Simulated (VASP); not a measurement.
# P2F in VASP: relaxation of the atoms with PBE+D3(BJ)

Aim: the relaxation of the atoms of P2F with PBE+D3(BJ).

Everything below comes from runs of VASP 6.6.1. Logs are shortened: lines on timing, memory, paths and dates and some standing lists are left out, and cuts for length are marked.

## 1. The cell of the first run

The cell holds a slab with vacuum, 3 atoms: a = 3.254 Å, b = 3.254 Å, c = 16.745 Å, α = 90.00°, β = 90.00°, γ = 120.00°.

## 2. Relaxation of the atoms, PBE+D3(BJ), collinear spin

INCAR

```
SYSTEM = P2F
ALGO = Normal
DIPOL = 0.5 0.5 0.273
EDIFF = 1E-7
EDIFFG = -0.025
ENCUT = 520
GGA = PE
GGA_COMPAT = .False.
IBRION = 2
IDIPOL = 3
ISIF = 2
ISMEAR = 0
ISPIN = 2
IVDW = 12
LASPH = .True.
LCHARG = .False.
LDIPOL = .True.
LORBIT = 11
LREAL = .False.
LWAVE = .False.
MAGMOM = 0 0 1
NELM = 200
NELMDL = -8
NELMIN = 4
NSW = 36
PREC = Accurate
SIGMA = 0.05
```

KPOINTS

```
k-points
0
Gamma
  9 9 1
  0 0 0
```

POSCAR

```
P2F
1.0
    3.2540552129      0.0000000000      0.0000000000
   -1.6270276064      2.8180944797      0.0000000000
    0.0000000000      0.0000000000     16.7452459544
P F
2 1
Selective dynamics
Direct
    0.3333333333      0.6666666667      0.3132379165  F F F
    0.6666666667      0.3333333333      0.2388737682  F F F
    1.0000000000      1.0000000000      0.2657220169  F F T
```

Potentials or basis: VASP PAW PBE potentials, release 64 (P, F).

On the command line:

```sh
$ cat potpaw_PBE.64/P/POTCAR potpaw_PBE.64/F/POTCAR > POTCAR
$ mpirun -np 1 vasp_std > vasp.out
```

OUTCAR:

```text
SYSTEM = P2F
   EDIFF = 1E-7
   EDIFFG = -0.025
   ENCUT = 520
   GGA = PE
   IBRION = 2
   ISIF = 2
   ISMEAR = 0
   ISPIN = 2
   IVDW = 12
   LASPH = .True.
   LORBIT = 11
   LREAL = .False.
   NELM = 200
   NELMDL = -8
   NELMIN = 4
   NSW = 36
   PREC = Accurate
 IVDW          = 12

 ion  position               nearest neighbor table
   1  0.333  0.667  0.313-   3 2.04   3 2.04   3 2.04   2 2.25   2 2.25   2 2.25
   2  0.667  0.333  0.239-   3 1.93   3 1.93   3 1.93   1 2.25   1 2.25   1 2.25
   3  0.000  0.000  0.266-   2 1.93   2 1.93   2 1.93   1 2.04   1 2.04   1 2.04

  LATTYP: Found a hexagonal cell.
 ALAT       =     3.2540552129
 C/A-ratio  =     5.1459624557

  Lattice vectors:

 A1 = (   3.2540552129,   0.0000000000,   0.0000000000)
 A2 = (  -1.6270276064,   2.8180944797,   0.0000000000)
 A3 = (   0.0000000000,   0.0000000000,  16.7452459544)

Analysis of symmetry for initial positions (statically):
=====================================================================
 Subroutine PRICEL returns:
 Original cell was already a primitive cell.

 Routine SETGRP: Setting up the symmetry group for a
 hexagonal supercell.

 Subroutine GETGRP returns: Found  6 space group operations
 (whereof  6 operations were pure point group operations)
 out of a pool of 24 trial point group operations.

The static configuration has the point symmetry C_3v.

Analysis of symmetry for dynamics (positions and initial velocities):
=====================================================================
 Subroutine PRICEL returns:
 Original cell was already a primitive cell.

 Routine SETGRP: Setting up the symmetry group for a
 hexagonal supercell.

 Subroutine GETGRP returns: Found  6 space group operations
 (whereof  6 operations were pure point group operations)
 out of a pool of 24 trial point group operations.

The dynamic configuration has the point symmetry C_3v.

Analysis of constrained symmetry for selective dynamics:
=====================================================================
 Subroutine PRICEL returns:
 Original cell was already a primitive cell.

 Routine SETGRP: Setting up the symmetry group for a
 hexagonal supercell.

 Subroutine GETGRP returns: Found  6 space group operations
 (whereof  6 operations were pure point group operations)
 out of a pool of 24 trial point group operations.

The constrained configuration has the point symmetry C_3v.

Analysis of structural, dynamic, and magnetic symmetry:
=====================================================================
 Subroutine PRICEL returns:
 Original cell was already a primitive cell.

 Routine SETGRP: Setting up the symmetry group for a
 hexagonal supercell.

 Subroutine GETGRP returns: Found  6 space group operations
 (whereof  6 operations were pure point group operations)
 out of a pool of 24 trial point group operations.

The overall configuration has the point symmetry C_3v.

 Subroutine INISYM returns: Found  6 space group operations
 (whereof  6 operations are pure point group operations),
 and found     1 'primitive' translations

----------------------------------------------------------------------------------------

                                     Primitive cell

  volume of cell :     153.5578

  direct lattice vectors                    reciprocal lattice vectors
     3.254055213  0.000000000  0.000000000     0.307308861  0.177424853  0.000000000
    -1.627027606  2.818094480  0.000000000     0.000000000  0.354849707  0.000000000
     0.000000000  0.000000000 16.745245954     0.000000000  0.000000000  0.059718442

  length of vectors
     3.254055213  3.254055213 16.745245954     0.354849707  0.354849707  0.059718442

  position of ions in fractional coordinates (direct lattice)
     0.333333333  0.666666667  0.313237917
     0.666666667  0.333333333  0.238873768
     0.000000000  0.000000000  0.265722017

  ion indices of the primitive-cell ions
   primitive index   ion index
                 1           1
                 2           2
                 3           3

----------------------------------------------------------------------------------------

[... 63 lines left out ...]
   ISYM   =      2    0-nonsym 1-usesym 2-fastsym
   POTIM  = 0.5000    time-step for ionic-motion
   TEBEG  =    0.0;   TEEND  =   0.0 temperature during run
   PSTRESS=    0.0 pullay stress
   NELECT =      17.0000    total number of electrons
   NUPDOWN=      -1.0000    fix difference up-down
   EMIN   =  10.00;   EMAX   =-10.00  energy-range for DOS
   EFERMI =   0.00;   METHOD = LEGACY
   ISMEAR =     0;   SIGMA  =   0.05  broadening in eV -4-tet -1-fermi 0-gaus
   EFERMI_NEDOS =   21; number of points for ismear=-14 and -15
   IALGO  =     38    algorithm
   IMIX   =      4    mixing-type and parameters
     AMIX     =   0.40;   BMIX     =  1.00
     AMIX_MAG =   1.60;   BMIX_MAG =  1.00
  volume/ion in A,a.u.               =      51.19       345.42
  Fermi-wavevector in a.u.,A,eV,Ry     =   0.786081  1.485477  8.407351  0.617923
  Thomas-Fermi vector in A             =   1.890547
   LORBIT       =     11    0 simple, 1 ext, 2 COOP (PROOUT), +10 PAW based schemes
   GGA     = PE    functional components
   LHFCALC =     F    Hartree Fock is set to
   AEXX    =    0.0000 exact exchange contribution
   IVDW    =    12    specifies the selected vdW correction
   LEPSILON=     F    determine dielectric tensor
   LRPA    =     F    only Hartree local field effects (RPA)
 conjugate gradient relaxation of ions
 spin polarized calculation
 Gauss-broadening in eV      SIGMA  =   0.05
  energy-cutoff  :      520.00
  volume of cell :      153.56
 maximum number of plane-waves:      4164
   NGX = 13   NGY = 13   NGZ = 63

--------------------------------------- Ionic step        1  -------------------------------------------

 number of electron      17.0000006 magnetization       0.1337514

 Free energy of the ion-electron system (eV)
  ---------------------------------------------------
  ext. energy  EPLUGINS =         0.00000000
  ---------------------------------------------------
  free energy    TOTEN  =        -8.39482625 eV

  energy without entropy =       -8.39237083  energy(sigma->0) =       -8.39359854

------------------------ aborting loop because EDIFF is reached ----------------------------------------

 Edisp (eV)   -0.55359

 E8    (eV) :    -0.2136
[... 108 lines left out ...]
  FREE ENERGIE OF THE ION-ELECTRON SYSTEM (eV)
  ---------------------------------------------------
  free  energy   TOTEN  =        -9.1597525153 eV

  energy  without entropy=       -9.1577325821  energy(sigma->0) =       -9.15874255

 dipolmoment           0.000000      0.000000      0.049038 electrons x Angstroem

[... ionic steps 4 to 7 ...]

--------------------------------------- Ionic step        8  -------------------------------------------

 number of electron      17.0000011 magnetization      -0.0000000

 number of electron      17.0000011 magnetization       0.0000000
[... 83 lines left out ...]
 number of electron      17.0000012 magnetization       0.0000000

 number of electron      17.0000012 magnetization      -0.0000000

 dipolmoment           0.000000      0.000000     -0.136039 electrons x Angstroem

 Free energy of the ion-electron system (eV)
  ---------------------------------------------------
  ext. energy  EPLUGINS =         0.00000000
  ---------------------------------------------------
  free energy    TOTEN  =       -13.82221696 eV

  energy without entropy =      -13.82034614  energy(sigma->0) =      -13.82128155

 E-fermi :  -3.1156     XC(G=0):  -3.5814

 val. band max:       -3.2141174331   @ k =   0.3333   0.1111   0.0000
 cond. band min:      -3.0913217878   @ k =   0.3333   0.0000   0.0000
 fundamental gap:      0.1227956453
 Fermi energy:        -3.1156386380

 spin component 1

 k-point     1 :       0.0000    0.0000    0.0000
  band No.  band energies     occupation
      1     -25.3295      1.00000
      2     -17.6394      1.00000
      3     -10.0923      1.00000
      4      -6.4040      1.00000
      5      -6.4040      1.00000
      6      -5.8704      1.00000
      7      -3.6235      1.00000
      8      -3.6235      1.00000
      9      -3.2854      1.00000
     10       0.5585      0.00000
     11       0.6487      0.00000
     12       0.6487      0.00000
     13       1.7143      0.00000
[... 161 lines left out ...]
 k-point    12 :       0.3333    0.3333    0.0000
  band No.  band energies     occupation
      1     -25.0558      1.00000
      2     -13.6219      1.00000
      3     -13.2364      1.00000
      4      -9.2617      1.00000
      5      -7.9931      1.00000
      6      -7.6210      1.00000
      7      -5.9434      1.00000
      8      -4.5937      1.00000
      9      -3.3151      1.00000
     10      -0.0037      0.00000
     11       2.3045      0.00000
     12       3.3436      0.00000
     13       6.2609      0.00000
 Fermi energy:        -3.1156386380

 spin component 2

 k-point     1 :       0.0000    0.0000    0.0000
  band No.  band energies     occupation
      1     -25.3295      1.00000
      2     -17.6394      1.00000
      3     -10.0923      1.00000
      4      -6.4040      1.00000
      5      -6.4040      1.00000
      6      -5.8704      1.00000
      7      -3.6235      1.00000
      8      -3.6235      1.00000
      9      -3.2854      1.00000
     10       0.5585      0.00000
     11       0.6487      0.00000
     12       0.6487      0.00000
     13       1.7143      0.00000
[... 164 lines left out ...]
      2     -13.6219      1.00000
      3     -13.2364      1.00000
      4      -9.2617      1.00000
      5      -7.9931      1.00000
      6      -7.6210      1.00000
      7      -5.9434      1.00000
      8      -4.5937      1.00000
      9      -3.3151      1.00000
     10      -0.0037      0.00000
     11       2.3045      0.00000
     12       3.3436      0.00000
     13       6.2609      0.00000

------------------------ aborting loop because EDIFF is reached ----------------------------------------

 vacuum level on the upper side and lower side of the slab       (xc-potential included)        -1.300         1.299

 Edisp (eV)   -0.52701

 E8    (eV) :    -0.2049

  FORCE on cell =-STRESS in cart. coord.  units (eV):
  Direction    XX          YY          ZZ          XY          YZ          ZX
  --------------------------------------------------------------------------------------
  -------------------------------------------------------------------------------------
  Total      -0.17898    -0.17898    -1.30195    -0.00000     0.00000    -0.00000
  in kB      -1.86738    -1.86738   -13.58416    -0.00000     0.00000    -0.00000
  external pressure =       -5.77 kB  Pullay stress =        0.00 kB
[... 18 lines left out ...]
  FREE ENERGIE OF THE ION-ELECTRON SYSTEM (eV)
  ---------------------------------------------------
  free  energy   TOTEN  =       -14.3492289572 eV

  energy  without entropy=      -14.3473581392  energy(sigma->0) =      -14.34829355

 reached required accuracy - stopping structural energy minimisation

 vacuum level on the upper side and lower side of the slab         2.030         4.714

 total charge

# of ion       s       p       d       tot
------------------------------------------
    1        1.082   1.384   0.000   2.466
    2        1.133   1.180   0.000   2.312
    3        1.752   4.235   0.000   5.987
--------------------------------------------------
tot          3.967   6.799   0.000  10.765

 magnetization (x)

# of ion       s       p       d       tot
------------------------------------------
    1        0.000   0.000   0.000   0.000
    2        0.000  -0.000   0.000  -0.000
    3       -0.000  -0.000   0.000  -0.000
--------------------------------------------------
tot          0.000   0.000   0.000   0.000
```

Wall time 22 min (1 thread of Intel Xeon 8259CL, shared host); peak memory 0.33 GiB.

What came out:

- Free energy: -14.3492 eV
- Energy gained by relaxing: 1800.3 meV/atom
- Ionic steps: 10
- Net moment: 0.00 μB per cell
- Valence electrons inside the program's atomic spheres: P 2.47, 2.31; F 5.99
- Dispersion energy per atom: -0.176 eV

The path:
```
step  energy change (eV)  largest force on free atoms (eV/Å)  pressure (GPa)
   1              0.0000                              0.9073           14.67
   2             -0.0435                              1.0757           14.59
   3             -0.2113                              1.4665           14.24
   4             -0.8791                              4.0385           13.02
   5             -3.3585                              4.7132            7.55
   6             -5.2206                              1.3421           -1.80
   7             -5.3999                              0.1088           -0.69
   8             -5.3997                              0.1198           -0.45
   9             -5.4003                              0.0775           -0.50
  10             -5.4008                              0.0009           -0.58
```

Final structure:
```
P F
1.0
     3.25406    0.00000    0.00000
    -1.62703    2.81809    0.00000
     0.00000    0.00000   16.74525
P F
2 1
Direct
  0.33333 0.66667 0.31324
  0.66667 0.33333 0.23887
  0.00000 0.00000 0.16038
```

Levels at points of the mesh, in eV from the Fermi level:
Spin up:
```csv
k point,band 6,band 7,band 8,band 9,band 10,band 11
"(0.00, 0.00, 0.00)",-2.75,-0.51,-0.51,-0.17,3.67,3.76
```
Spin down:
| k point | band 4 | band 5 | band 6 | band 7 | band 8 | band 9 | band 10 | band 11 | band 12 | band 13 |
| --- | --- | --- | --- | --- | --- | --- | --- | --- | --- | --- |
| (0.00, 0.00, 0.00) | -3.29 | -3.29 | -2.75 | -0.51 | -0.51 | -0.17 | 3.67 | 3.76 | 3.76 | 4.83 |
